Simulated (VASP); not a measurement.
Runs of VASP 6.6.1 on Ti. The structure is that of space group Im-3m (No. 229), or close to it. The cells are those of the table. This isn't the form of Ti at room conditions, which is hcp.

| task | cell | gap on the mesh (eV) | pressure (GPa) |
| --- | --- | --- | --- |
| single point | a = 2.675 Å, angles 109.5°, 1 atom | none | 9.7 |
| relaxation of cell and atoms | relaxed to 30 GPa from a = 2.842 Å, angles 109.5°, 1 atom | none | 30.0 |
| relaxation of cell and atoms | relaxed to 10 GPa from a = 2.842 Å, angles 109.5°, 1 atom | none | 9.9 |
| single point | a = 2.573 Å, angles 109.5°, 1 atom | none | (a) |
| relaxation of cell and atoms | relaxed to 20 GPa from a = 2.842 Å, angles 109.5°, 1 atom | none | 20.0 |

Alike in all rows: level LDA; potentials or basis VASP PAW LDA potentials, release 64 (Ti_sv); no spin polarisation; k mesh 10 × 10 × 10; cutoff (eV) 500; smearing fermi-dirac 0.1 eV.

Q: Estimate the missing entries.

A: (a) 29.5.

Caveats: the cell is relaxed towards a set pressure, so the run minimises the enthalpy, not the energy (at least some runs); the cell stands under pressure (at least some runs).

A gap of «none» marks levels without a gap at the run's occupations.

Wall times: LDA single point (2 runs), 6.5 to 7.5 s each; LDA cell relaxation (3 runs), 44 to 67 s each. They ran on one MPI rank of AMD EPYC 7R43 (Zen 3). Launch command: `mpirun -np 1 vasp_std > vasp.out`. The times give a sense of scale, and aren't a controlled comparison. The hosts were shared with other jobs.
